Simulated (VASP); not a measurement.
Set up this calculation in VASP 6.6.1, as the native input.

```yaml
Task: single point
Functional: PBEsol
Potentials_or_basis: VASP PAW PBE potentials, release 64 (In_d, Ga_d, N)
Cutoff: 520 eV
k_mesh: 6 × 6 × 2
Occupations: gaussian, width 0.1 eV
Spin: no spin polarisation
Dipole_correction: no
Further_INCAR_settings: ALGO = Normal; EDIFF = 1e-06; NBANDS = 46
```

The structure of InGaN2 (sol) lies in POSCAR:

```
InGaN2
1.0
    3.3540804645      0.0000000000      0.0000000000
   -1.6770402322      2.9047188886      0.0000000000
    0.0000000000      0.0000000000     10.9954531745
In Ga N
2 2 4
Direct
    0.3333333333      0.6666666667     -0.0092865195
    0.6666666667      0.3333333333      0.2607735246
    0.3333333333      0.6666666667      0.5115759847
    0.6666666667      0.3333333333      0.7415981620
    0.3333333333      0.6666666667      0.1855376477
    0.3333333333      0.6666666667      0.6886365248
    0.6666666667      0.3333333333      0.4584026907
    0.6666666667      0.3333333333      0.9167619849
```

The input as run:

INCAR

```
SYSTEM = InGaN2
ALGO = Normal
EDIFF = 1E-6
ENCUT = 520
GGA = PS
ISIF = 2
ISMEAR = 0
LASPH = .TRUE.
LCHARG = .FALSE.
LREAL = .FALSE.
LWAVE = .FALSE.
NBANDS = 46
NELM = 100
PREC = Accurate
SIGMA = 0.1
```

KPOINTS

```
k-points
0
G
  6 6 2
  0 0 0
```

Potentials or basis: VASP PAW PBE potentials, release 64 (In_d, Ga_d, N).

Launch:

```bash
$ cat potpaw_PBE.64/In_d/POTCAR potpaw_PBE.64/Ga_d/POTCAR potpaw_PBE.64/N/POTCAR > POTCAR
$ mpirun -np 1 vasp_std > vasp.out
```

It gave:

```
Pressure               : 0.1 GPa
Largest force          : 0.039 eV/Å
Band gap on the k mesh : 0.21 eV, direct
```

Caveat: the PAW data sets were made with another functional, which shifts forces and pressure a little; spin-orbit coupling is left out, which moves the levels of the heavy elements.

Run time: 45 s on 1 thread of Intel(R) Xeon(R) 6975P-C (Granite Rapids), with other jobs on the host, peak memory 0.28 GiB.
